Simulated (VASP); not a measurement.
The system is PtPb.

```
CELL_PARAMETERS angstrom
4.33336 0.00000 0.00000
-2.16668 3.75280 0.00000
0.00000 0.00000 5.56301
ATOMIC_POSITIONS crystal
Pt 0.33333 0.66667 0.25000
Pt 0.66667 0.33333 0.75000
Pb 0.00000 0.00000 0.00000
Pb 0.00000 0.00000 0.50000
```

Base run:

| Item | Value |
| --- | --- |
| Program | VASP 6.6.1 |
| Functional | LDA |
| Potentials or basis | VASP PAW LDA potentials, release 64 (Pt, Pb_d) |
| Cutoff | 520 eV |
| k mesh | 10 × 10 × 7 |
| Occupations | fermi-dirac, width 0.05 eV |
| Spin | no spin polarisation |

Its results: band gap on the k mesh zero (bands 24 and 25 overlap by 2.56 eV); pressure 0.1 GPa.

**Question.** The run is repeated on the same cell with these changes: potentials or basis from VASP PAW LDA potentials, release 64 (Pt, Pb_d) to VASP PAW LDA potentials, release 64 (Pt_sv_GW, Pb_d); cutoff from 520 eV to 430 eV; further incar settings from ALGO = Normal; EDIFF = 1e-07; NBANDS = 32 to ALGO = Normal; EDIFF = 1e-08; NBANDS = 40; valence electrons from 48 to 64. What comes out?

**Answer.** Band gap on the k mesh zero (bands 32 and 33 overlap by 2.59 eV); pressure -1.2 GPa.

Caveats: spin-orbit coupling is left out, which moves the levels of the heavy elements; the stress differs along the axes, from -8 to 15 GPa (at least some runs); the stress differs along the axes, from -9 to 14 GPa (at least some runs).

Two timed runs behind this (inputs of 4 atoms) took 3.1 min of wall time each, on one MPI rank of AMD EPYC 7R13 (Zen 3) or Intel Xeon Platinum 8259CL (Skylake/Cascade Lake). Among them: LDA single point, 3.1 min. Launch command: `mpirun -np 1 vasp_std > vasp.out`. The hosts were shared with other jobs.
